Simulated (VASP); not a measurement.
Write the native input for VASP 6.6.1 that does the following.

```yaml
Task: single point
Functional: PBE
Potentials_or_basis: VASP PAW PBE potentials, release 64 (Na_pv, Eu, C)
Cutoff: 520 eV
k_mesh: 6 × 6 × 4
Occupations: gaussian, width 0.1 eV
Spin: collinear spin, ferromagnetic start
Starting_moments: "[0.0, 7.0, 0.0, 0.0, 0.0, 0.0] μB"
Dipole_correction: no
Further_INCAR_settings: ALGO = Normal; EDIFF = 1e-06; NBANDS = 33
```

The structure of NaEuC4 lies in POSCAR:

```
NaEuC4
1.0
    3.9544181928      0.0000000000      0.0000000000
    0.0000000000      3.9544181928      0.0000000000
    0.0000000000      0.0000000000      6.3091290340
Na Eu C
1 1 4
Direct
    0.5000000000      0.5000000000      0.5000000000
    0.0000000000      0.0000000000      0.0000000000
    0.0000000000      0.0000000000      0.5999188472
    0.5000000000      0.5000000000      0.1001168017
    0.5000000000      0.5000000000      0.8998831983
    0.0000000000      0.0000000000      0.4000811528
```

The cell was generated, and may not be a known phase.

These files were run (other wordings do the same):

INCAR

```
SYSTEM = NaEuC4
PREC = Accurate ; ENCUT = 520
EDIFF = 1E-6 ; ISMEAR = 0
SIGMA = 0.1 ; LREAL = .FALSE.
LASPH = .TRUE. ; NELM = 150
ALGO = Normal ; ISIF = 2
LWAVE = .FALSE. ; LCHARG = .FALSE.
ISPIN = 2 ; MAGMOM = 0 7 0 0 0 0
LORBIT = 11 ; LMAXMIX = 6
GGA = PE ; NBANDS = 33
```

KPOINTS

```
Automatic mesh
0
G
  6 6 4
  0 0 0
```

Potentials or basis: VASP PAW PBE potentials, release 64 (Na_pv, Eu, C).

Command:

```sh
$ cat potpaw_PBE.64/Na_pv/POTCAR potpaw_PBE.64/Eu/POTCAR potpaw_PBE.64/C/POTCAR > POTCAR
$ mpirun -np 1 vasp_std > vasp.out
```

Results of the run:

```json
{"Pressure": "0.2 GPa", "Largest force": "0.100 eV/Å", "Band gap on the k mesh": "zero (filled and empty bands overlap)", "Net moment": "6.01 μB per cell", "Site moments": "Na +0.00; Eu +6.23; C -0.12, -0.05 (each value once) μB", "Valence electrons inside the program's atomic spheres": "Na 6.03; Eu 14.53; C 2.50, 2.51 (each value once)"}
```

Caveat: spin-orbit coupling is left out, which moves the levels of the heavy elements; semilocal functionals describe open f shells poorly, which spoils levels, moments and volumes.

Run time: 6.3 min on 1 thread of AMD EPYC 9R45 (Zen 5), with other jobs on the host, peak memory 0.32 GiB.
